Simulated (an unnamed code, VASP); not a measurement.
**One calculation of LiBr, two programs**

```xyz
2
Lattice="0.0000 2.8491 2.8491 2.8491 0.0000 2.8491 2.8491 2.8491 0.0000" Properties=species:S:1:pos:R:3 pbc="T T T"
Li    0.0000    0.0000    0.0000
Br    2.8491    2.8491    2.8491
```

Change from the starting cell: hydrostatic strain +4.0%.

Alike in both runs: task single point; functional HSE06; k mesh 6 × 6 × 6; no spin polarisation.

```csv
,VASP,unnamed code
version,VASP 6.6.1,unnamed code
potentials or method,"VASP PAW PBE potentials, release 64 (Li_sv, Br)","plane waves, PAW"
plane-wave cutoff (eV),650,420
occupations,"gaussian, width 0.01 eV",fixed
valence electrons in the cell,10,10
```

```tsv
	VASP	unnamed code	unnamed code less VASP
gap on the k mesh at the Fermi level (eV)	5.70	5.71	+0.004
pressure (GPa)	-2.6	-2.5	+0.09
```

The unnamed code's warnings: stress exchange threshold loose, stress scf threshold loose.

How long it took:

|  | VASP | unnamed code |
| --- | --- | --- |
| wall time | not given | 23 s |
| run on | 1 core | 4 threads |
| processor | Intel Xeon Platinum 8259CL (Skylake/Cascade Lake) | Intel Xeon Platinum 8259CL (Skylake/Cascade Lake) |
| launch command | `mpirun -np 1 vasp_std > vasp.out` | `dft run input.yaml --threads 4 --pin off --max-ram 4608MiB --backend cpu --events-out ev --progress --plain --runs-dir out` |

Each run was timed once on a host shared with other jobs, which can slow it. A time includes anything else that the run computed. The unnamed code was a development build.
